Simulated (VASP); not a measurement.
# In16P15 (a cell with a defect) in VASP: single point with PBE

Aim: the single point of In16P15 (a cell with a defect) with PBE.

Program: VASP 6.6.1. These are calculated values, not measurements. Logs are shortened: lines on timing, memory, paths and dates and some standing lists are left out, and cuts for length are marked.

## 1. The cell of the first run

The cell holds a defect, 31 atoms: a = 10.232 Å, b = 10.232 Å, c = 10.232 Å, α = 109.47°, β = 109.47°, γ = 109.47°.

## 2. Single point, PBE, collinear spin

Contents of INCAR:

```
SYSTEM = In16P15
PREC = Accurate
ENCUT = 400
EDIFF = 1E-6
ISMEAR = -1
SIGMA = 0.01
LREAL = Auto
LASPH = .True.
NELM = 200
ALGO = Normal
ISIF = 2
LWAVE = .False.
LCHARG = .True.
ISPIN = 2
MAGMOM = 0 0 0 0 0 0 0 0 0 0 0 0 0 0 0 0 0.04 0.05 0.04 0.05 0.04 0.04 0.04 0.04 0.04 0.05 0.04 0.04 0.04 0.04 0.04
LORBIT = 11
NUPDOWN = 1.0
GGA = PE
LELF = .True.
LVHAR = .True.
NBANDS = 166
NELECT = 281.0
GGA_COMPAT = .False.
```

Contents of KPOINTS:

```
regular mesh
0
Gamma
  1 1 1
  0 0 0
```

Contents of POSCAR:

```
In16P15
1.0
   -5.9074922161      5.9074922161     -5.9074922161
    5.9074922161      5.9074922161      5.9074922161
    5.9074922161     -5.9074922161     -5.9074922161
In P
16 15
Direct
    0.0000053054     -0.0017246847     -0.0002591126
   -0.0000433543      0.2499861439      0.7480595267
   -0.0009914946      0.4977527285      0.4991987763
   -0.0010211634      0.7494614966      0.2475317561
    0.2506686010      0.0012073139      0.7508890330
    0.2478501926      0.2489750249      0.4991841135
    0.2294409895      0.4795181503      0.2291102982
    0.2478723879      0.7495550244     -0.0012515027
    0.4994421016      0.0191085466      0.4991975443
    0.4995042087      0.2490268241      0.2475497153
    0.4995287982      0.4977808877     -0.0013167611
    0.4994841121      0.7495397403      0.7693462668
    0.7511739380      0.0012334401      0.2504402217
    0.7482913542      0.2499471718     -0.0003482092
    0.7512112093      0.5006815614      0.7508731145
    0.7695806139      0.7495497074      0.4991923058
    0.0002912563      0.0023734779      0.7521213473
   -0.0004477979      0.2494836297      0.4992710514
   -0.0013432267      0.5015178169      0.2512594344
   -0.0004821830      0.7494738738     -0.0007735540
    0.2466164538     -0.0026166723      0.4991952026
    0.2515751798      0.2487512501      0.2512648129
    0.2516094183      0.5015889913     -0.0016432433
    0.2465896007      0.7495060889      0.7471214330
    0.4995056727     -0.0025340328      0.2464154221
    0.4995154821      0.2494804771     -0.0007828825
    0.4995323046      0.4966424418      0.7471125867
    0.7523899959      0.0023639540      0.0000473377
    0.7522836444      0.2502288366      0.7520147143
    0.7474522486      0.4966678236      0.4992023180
    0.7474124671      0.7495165239      0.2463001773
```

Potentials or basis: VASP PAW PBE potentials, release 64 (In_d, P).

Run with:

```bash
$ cat potpaw_PBE.64/In_d/POTCAR potpaw_PBE.64/P/POTCAR > POTCAR
$ mpirun -np 1 vasp_gam > vasp.out
```

OUTCAR:

```text
SYSTEM = In16P15
   PREC = Accurate
   ENCUT = 400
   EDIFF = 1E-6
   ISMEAR = -1
   LREAL = Auto
   LASPH = .True.
   NELM = 200
   ISIF = 2
   ISPIN = 2
   LORBIT = 11
   NUPDOWN = 1.0
   GGA = PE
   NELECT = 281.0

 ion  position               nearest neighbor table
   1  0.000  0.998  1.000-  20 2.54  28 2.55  17 2.55  22 2.57   7 4.02
   2  1.000  0.250  0.748-  18 2.54  29 2.55  17 2.55  23 2.57   7 4.02
   3  0.999  0.498  0.499-  18 2.54  19 2.55  24 2.55  30 2.57  16 4.02
   4  0.999  0.749  0.248-  20 2.54  21 2.55  19 2.55  31 2.57  16 4.02
   5  0.251  0.001  0.751-  26 2.54  21 2.55  24 2.55  17 2.57  16 4.02
   6  0.248  0.249  0.499-  18 2.54  22 2.55  27 2.55  21 2.57   9 4.02
   7  0.229  0.480  0.229-  19 2.52  23 2.52  22 2.52   2 4.02  14 4.02   1 4.02
   8  0.248  0.750  0.999-  20 2.54  25 2.55  23 2.55  24 2.57  12 4.02
   9  0.499  0.019  0.499-  21 2.52  25 2.52  29 2.52   6 4.02
  10  0.500  0.249  0.248-  26 2.54  22 2.55  30 2.55  25 2.57
  11  0.500  0.498  0.999-  26 2.54  31 2.55  23 2.55  27 2.57  12 4.02
  12  0.499  0.750  0.769-  28 2.52  24 2.52  27 2.52   8 4.02  13 4.02  11 4.02
  13  0.751  0.001  0.250-  18 2.54  25 2.55  31 2.55  28 2.57  12 4.02
  14  0.748  0.250  1.000-  26 2.54  29 2.55  28 2.55  19 2.57   7 4.02
  15  0.751  0.501  0.751-  20 2.54  27 2.55  30 2.55  29 2.57
  16  0.770  0.750  0.499-  17 2.52  31 2.52  30 2.52   4 4.02   5 4.02   3 4.02
  17  0.000  0.002  0.752-  16 2.52   2 2.55   1 2.55   5 2.57
  18  1.000  0.249  0.499-   3 2.54   2 2.54  13 2.54   6 2.54
  19  0.999  0.502  0.251-   7 2.52   3 2.55   4 2.55  14 2.57
  20  1.000  0.749  0.999-   1 2.54  15 2.54   8 2.54   4 2.54
  21  0.247  0.997  0.499-   9 2.52   5 2.55   4 2.55   6 2.57
  22  0.252  0.249  0.251-   7 2.52  10 2.55   6 2.55   1 2.57
  23  0.252  0.502  0.998-   7 2.52  11 2.55   8 2.55   2 2.57
  24  0.247  0.750  0.747-  12 2.52   5 2.55   3 2.55   8 2.57
  25  0.500  0.997  0.246-   9 2.52   8 2.55  13 2.55  10 2.57
  26  0.500  0.249  0.999-  11 2.54  14 2.54   5 2.54  10 2.54
  27  0.500  0.497  0.747-  12 2.52  15 2.55   6 2.55  11 2.57
  28  0.752  0.002  0.000-  12 2.52   1 2.55  14 2.55  13 2.57
  29  0.752  0.250  0.752-   9 2.52  14 2.55   2 2.55  15 2.57
  30  0.747  0.497  0.499-  16 2.52  15 2.55  10 2.55   3 2.57
  31  0.747  0.750  0.246-  16 2.52  11 2.55  13 2.55   4 2.57

  LATTYP: Found a body centered cubic cell.
 ALAT       =    11.8149844322

  Lattice vectors:

 A1 = (  -5.9074922161,   5.9074922161,  -5.9074922161)
 A2 = (   5.9074922161,   5.9074922161,   5.9074922161)
 A3 = (   5.9074922161,  -5.9074922161,  -5.9074922161)

Analysis of symmetry for initial positions (statically):
=====================================================================
 Subroutine PRICEL returns:
 Original cell was already a primitive cell.

 Routine SETGRP: Setting up the symmetry group for a
 body centered cubic supercell.

 Subroutine GETGRP returns: Found  1 space group operations
 (whereof  1 operations were pure point group operations)
 out of a pool of 48 trial point group operations.

The static configuration has the point symmetry C_1 .

Analysis of symmetry for dynamics (positions and initial velocities):
=====================================================================
 Subroutine PRICEL returns:
 Original cell was already a primitive cell.

 Routine SETGRP: Setting up the symmetry group for a
 body centered cubic supercell.

 Subroutine GETGRP returns: Found  1 space group operations
 (whereof  1 operations were pure point group operations)
 out of a pool of 48 trial point group operations.

The dynamic configuration has the point symmetry C_1 .

Analysis of structural, dynamic, and magnetic symmetry:
=====================================================================
 Subroutine PRICEL returns:
 Original cell was already a primitive cell.

 Routine SETGRP: Setting up the symmetry group for a
 body centered cubic supercell.

 Subroutine GETGRP returns: Found  1 space group operations
 (whereof  1 operations were pure point group operations)
 out of a pool of 48 trial point group operations.

The overall configuration has the point symmetry C_1 .

 Subroutine INISYM returns: Found  1 space group operations
 (whereof  1 operations are pure point group operations),
 and found     1 'primitive' translations

----------------------------------------------------------------------------------------

                                     Primitive cell

  volume of cell :     824.6496

  direct lattice vectors                    reciprocal lattice vectors
    -5.907492216  5.907492216 -5.907492216     0.000000000  0.084638283 -0.084638283
[... 101 lines left out ...]
  0.000000  0.000000  0.000000      1.000000
   k-points           NKPTS =      1   k-points in BZ     NKDIM =      1   number of bands    NBANDS=    166
   number of dos      NEDOS =    301   number of ions     NIONS =     31
   total plane-waves  NPLWV = 343000
   dimension x,y,z NGX =    70 NGY =   70 NGZ =   70
   dimension x,y,z NGXF=   140 NGYF=  140 NGZF=  140
   ions per type =              16  15
   NGX,Y,Z   is equivalent  to a cutoff of  11.37, 11.37, 11.37 a.u.
   NGXF,Y,Z  is equivalent  to a cutoff of  22.75, 22.75, 22.75 a.u.
 SYSTEM =  In16P15
   PREC   = accura    normal or accurate (medium, high low for compatibility)
   ISTART =      0    job   : 0-new  1-cont  2-samecut
   ICHARG =      2    charge: 1-file 2-atom 10-const
   ISPIN  =      2    spin polarized calculation?
   LNONCOLLINEAR =      F non collinear calculations
   LSORBIT =      F    spin-orbit coupling
   LASPH  =      T    aspherical Exc in radial PAW
   ENCUT  =  400.0 eV  29.40 Ry    5.42 a.u.  16.69 16.69 16.69*2*pi/ulx,y,z
   NELM   =    200;   NELMIN=  2; NELMDL= -5     # of ELM steps
   EDIFF  = 0.1E-05   stopping-criterion for ELM
   LREAL  =      T    real-space projection
   EDIFFG = 0.1E-04   stopping-criterion for IOM
   NSW    =      0    number of steps for IOM
   IBRION =     -1    ionic relax: 0-MD 1-quasi-New 2-CG
   NFREE  =      0    steps in history (QN), initial steepest desc. (CG)
   ISIF   =      2    stress and relaxation
   ISYM   =      2    0-nonsym 1-usesym 2-fastsym
   POTIM  = 0.5000    time-step for ionic-motion
   TEBEG  =    0.0;   TEEND  =   0.0 temperature during run
   PSTRESS=    0.0 pullay stress
   NELECT =     281.0000    total number of electrons
   NUPDOWN=       1.0000    fix difference up-down
   EMIN   =  10.00;   EMAX   =-10.00  energy-range for DOS
   EFERMI =   0.00;   METHOD = LEGACY
   ISMEAR =    -1;   SIGMA  =   0.01  broadening in eV -4-tet -1-fermi 0-gaus
   EFERMI_NEDOS =   21; number of points for ismear=-14 and -15
   IALGO  =     38    algorithm
   IMIX   =      4    mixing-type and parameters
     AMIX     =   0.40;   BMIX     =  1.00
     AMIX_MAG =   1.60;   BMIX_MAG =  1.00
  volume/ion in A,a.u.               =      26.60       179.52
  Fermi-wavevector in a.u.,A,eV,Ry     =   1.143459  2.160823 17.789585  1.307498
  Thomas-Fermi vector in A             =   2.280154
   LORBIT       =     11    0 simple, 1 ext, 2 COOP (PROOUT), +10 PAW based schemes
   GGA     = PE    functional components
   LHFCALC =     F    Hartree Fock is set to
   AEXX    =    0.0000 exact exchange contribution
   IVDW    =     0    specifies the selected vdW correction
   LEPSILON=     F    determine dielectric tensor
   LRPA    =     F    only Hartree local field effects (RPA)
 spin polarized calculation
  energy-cutoff  :      400.00
  volume of cell :      824.65
 maximum number of plane-waves:      7458
 NGX is ok and might be reduce to    70
   NGX = 33   NGY = 33   NGZ = 33

 number of electron     281.0000056 magnetization       1.0000340

 Free energy of the ion-electron system (eV)
  ---------------------------------------------------
  ext. energy  EPLUGINS =         0.00000000
  ---------------------------------------------------
  free energy    TOTEN  =      -134.97124196 eV

  energy without entropy =     -134.95121969  energy(sigma->0) =     -134.96123082

 E-fermi :   4.5083     XC(G=0):  -8.9828

 val. band max:        4.5011028647   @ k =   0.0000   0.0000   0.0000
 cond. band min:       5.7305007374   @ k =   0.0000   0.0000   0.0000
 fundamental gap:      1.2293978727
 Fermi energy:         4.6986970455

 spin component 1

 k-point     1 :       0.0000    0.0000    0.0000
  band No.  band energies     occupation
      1      -9.6313      1.00000
      2      -9.6313      1.00000
      3      -9.6072      1.00000
      4      -9.5828      1.00000
      5      -9.5826      1.00000
      6      -9.5824      1.00000
[... 144 lines left out ...]
    151       7.1326      0.00000
    152       7.5603      0.00000
 Fermi energy:         4.5082567747

 spin component 2

 k-point     1 :       0.0000    0.0000    0.0000
  band No.  band energies     occupation
      1      -9.6253      1.00000
      2      -9.6253      1.00000
      3      -9.6004      1.00000
      4      -9.5776      1.00000
      5      -9.5773      1.00000
      6      -9.5771      1.00000
[... 144 lines left out ...]
    151       7.1549      0.00000
    152       7.5810      0.00000
 [bands above 152 left out]

------------------------ aborting loop because EDIFF is reached ----------------------------------------

  FORCE on cell =-STRESS in cart. coord.  units (eV):
  Direction    XX          YY          ZZ          XY          YZ          ZX
  --------------------------------------------------------------------------------------
  -------------------------------------------------------------------------------------
  Total       -6.3709997     -6.3620404     -6.3732197     -0.0083466     -0.0087680     -0.0062513
  in kB      -12.3779494    -12.3605428    -12.3822625     -0.0162163     -0.0170350     -0.0121453
  external PRESSURE =     -12.3735849 kB  Pullay stress =       0.0000000 kB

 VOLUME and BASIS-vectors are now :
 -----------------------------------------------------------------------------
  energy-cutoff  :      400.00
  volume of cell :      824.65
      direct lattice vectors                 reciprocal lattice vectors
    -5.907492216  5.907492216 -5.907492216     0.000000000  0.084638283 -0.084638283
     5.907492216  5.907492216  5.907492216     0.084638283  0.084638283  0.000000000
     5.907492216 -5.907492216 -5.907492216     0.084638283  0.000000000 -0.084638283

 POSITION                                       TOTAL-FORCE (eV/Angst)
 -----------------------------------------------------------------------------------
     11.80323     -0.00863     -0.00869         0.018626      0.019091     -0.086313
     -0.01129      2.96487     -8.84960         0.017478      0.087419     -0.017651
     -0.01215      5.89309     -5.91018         0.018656     -0.087041      0.018650
     -0.01173      8.86661     -2.93631         0.017714     -0.018297      0.086367
      2.96218     -2.94792     -5.90956         0.086151     -0.019033      0.017497
      2.95557     -0.01394     -2.94228        -0.017822     -0.087111     -0.017497
[... 23 lines left out ...]
      1.46753      4.40060     -4.43054         0.003698      0.085980      0.003796
      1.46745      7.38808     -1.44259         0.005268     -0.003790     -0.084195
 -----------------------------------------------------------------------------------
    total drift:                               -0.001929     -0.005269     -0.000818

  FREE ENERGIE OF THE ION-ELECTRON SYSTEM (eV)
  ---------------------------------------------------
  free  energy   TOTEN  =      -134.9712419630 eV

  energy  without entropy=     -134.9512196851  energy(sigma->0) =     -134.96123082

 total charge

# of ion       s       p       d       tot
------------------------------------------
    1        0.822   0.729   9.894  11.446
    2        0.822   0.729   9.894  11.446
    3        0.822   0.729   9.894  11.446
    4        0.822   0.729   9.894  11.446
    5        0.822   0.729   9.894  11.446
    6        0.823   0.729   9.894  11.446
[... 23 lines left out ...]
   30        1.032   1.475   0.000   2.508
   31        1.032   1.476   0.000   2.508
--------------------------------------------------
tot         28.859  33.433 158.249 220.541

 magnetization (x)

# of ion       s       p       d       tot
------------------------------------------
    1       -0.002   0.004   0.004   0.006
    2       -0.002   0.004   0.004   0.006
    3       -0.002   0.004   0.004   0.006
    4       -0.002   0.004   0.004   0.006
    5       -0.002   0.004   0.004   0.006
    6       -0.002   0.004   0.004   0.006
[... 23 lines left out ...]
   30        0.001   0.027   0.000   0.028
   31        0.001   0.027   0.000   0.028
--------------------------------------------------
tot          0.000   0.498   0.056   0.554
```

It took 6.2 min on 1 thread of Oxide Virtual Turin-like, shared host; peak memory 0.88 GiB.

What came out:

| Item | Value |
| --- | --- |
| Free energy | -134.9712 eV |
| Largest force | 0.672 eV/Å |
| Net moment | 1.00 μB per cell |
| Site moments | In +0.01; P +0.03, +0.04 (each value once) μB |
| Valence electrons inside the program's atomic spheres | In 11.45, 11.39 (each value once); P 2.51 |

Forces on the atoms (eV/Å):
```
In   0.019  0.019 -0.086
In   0.017  0.087 -0.018
In   0.019 -0.087  0.019
In   0.018 -0.018  0.086
In   0.086 -0.019  0.017
In  -0.018 -0.087 -0.017
In   0.385  0.385 -0.387
In  -0.019  0.018  0.087
In  -0.388 -0.387 -0.389
In  -0.087 -0.019 -0.018
In  -0.087  0.018  0.019
In  -0.387  0.385  0.385
In  -0.019  0.086  0.018
In   0.087  0.018 -0.019
In  -0.018 -0.018 -0.087
In   0.386 -0.387  0.385
P   -0.084 -0.003  0.005
P   -0.001  0.001  0.000
P   -0.084  0.006 -0.003
P   -0.001  0.000  0.000
P   -0.006  0.088 -0.006
P    0.005  0.004  0.086
P    0.006 -0.085 -0.004
P   -0.003  0.005 -0.084
P    0.086 -0.006 -0.006
P    0.001 -0.001  0.000
P    0.086  0.004  0.005
P   -0.003 -0.083  0.005
P   -0.006 -0.005  0.086
P    0.004  0.086  0.004
P    0.005 -0.004 -0.084
```

Caveat: the k points lie up to 0.75 Å⁻¹ apart; the cell carries a net charge on a neutralising background, which shifts energy and pressure; the cell is charged against a uniform background, so pressure and absolute levels hang on convention; spin-orbit coupling is left out, which moves the levels of the heavy elements; the total moment is fixed, so each spin has its own Fermi level and the state may be an excited one.
